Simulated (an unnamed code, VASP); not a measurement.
One calculation of BiW3, two programs

```
Bi W
1.0
     4.16458    0.00000    0.00000
     0.00000    4.16458    0.00000
     0.00000    0.00000    4.16458
Bi W
1 3
Direct
  0.00000 0.00000 0.00000
  0.00000 0.50000 0.50000
  0.50000 0.00000 0.50000
  0.50000 0.50000 0.00000
```

Alike in both runs: task relaxation of cell and atoms; functional PBE; k mesh 12 × 12 × 12; occupations gaussian, width 0.1 eV; no spin polarisation.

```csv
,VASP,unnamed code
version,VASP 6.6.1,unnamed code
potentials or method,"VASP PAW PBE potentials, release 64 (Bi_d, W_sv)","scalar-relativistic, plane waves, PAW"
plane-wave cutoff (eV),600,420
valence electrons in the cell,57,57
```

```tsv
	VASP	unnamed code	unnamed code less VASP
gap on the k mesh at the Fermi level, each at its own relaxed structure (eV)	none	none	-
relaxed volume (Å³/atom)	18.12	18.10	-0.025
relaxed length of the cell vector where the two differ most in proportion (Å)	4.170	4.168	-0.0019
```

A gap of «none» marks a metal or a gap that the smearing closes.

Spin-orbit coupling is off throughout.

How long it took:

|  | VASP | unnamed code |
| --- | --- | --- |
| wall time | not given | 42 s |
| run on | 1 core | 1 thread |
| processor | Intel Xeon 6975P-C (Granite Rapids) | Arm Neoverse V2 |
| launch command | `mpirun -np 1 vasp_std > vasp.out` | `dft run input.yaml --threads 1 --pin off --max-ram 2560MiB --backend cpu --events-out ev --progress --plain --runs-dir out` |

Each run was timed once on a shared host, so it is rough. The unnamed code's time covers its whole relaxation, of 4 steps. The unnamed code was a development build.
